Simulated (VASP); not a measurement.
Here is a VASP 6.6.1 calculation.

INCAR

```
PREC     = Accurate       # precision mode
ENCUT    = 400            # plane-wave cutoff, eV
EDIFF    = 1E-6           # SCF threshold, eV
ISMEAR   = 0              # smearing method
SIGMA    = 0.01           # smearing width, eV
LREAL    = F              # projectors in reciprocal space
LASPH    = T              # aspherical terms in the spheres
NELM     = 120            # most SCF steps
ALGO     = Normal         # electronic algorithm
ISIF     = 2              # what is computed and relaxed
LWAVE    = F              # write WAVECAR
LCHARG   = T              # write CHGCAR
LDIPOL   = T            
IDIPOL   = 3            
DIPOL    = 0.5 0.5 0.500
GGA      = PE             # functional
IVDW     = 12             # dispersion correction
LELF     = T              # ELF
LVHAR    = T            
LVACPOTAV= T            
NBANDS   = 16             # bands
GGA_COMPAT= F            
NELMDL   = -8
```

Contents of KPOINTS:

```
Automatic mesh
0
Gamma
  9 9 1
```

Contents of POSCAR:

```
GaSb
1.0
    4.0230000000      0.0000000000      0.0000000000
   -2.0115000000      3.4840201994      0.0000000000
    0.0000000000      0.0000000000     28.0000000000
Ga Sb
1 1
Direct
    0.3333333333      0.6666666667      0.5188928571
    0.6666666667      0.3333333333      0.4811071429
```

Potentials or basis: VASP PAW PBE potentials, release 64 (Ga_d, Sb).

Command:

```console
$ cat potpaw_PBE.64/Ga_d/POTCAR potpaw_PBE.64/Sb/POTCAR > POTCAR
$ mpirun -np 1 vasp_std > vasp.out
```

(1) Estimate the largest force.

(2) Estimate the dispersion energy per atom.

(3) What does it give for the band gap on the k mesh?

## Answers

(1) 0.409 eV/Å.

(2) -0.166 eV.

(3) zero (bands 9 and 10 overlap by 0.28 eV).

Caveat: spin-orbit coupling is left out, which moves the levels of the heavy elements.

Run time: the PBE+D3(BJ) single point behind this (2 atoms in its input) took 2.5 min on one MPI rank of Intel Xeon (Emerald Rapids). The host was shared with other jobs.
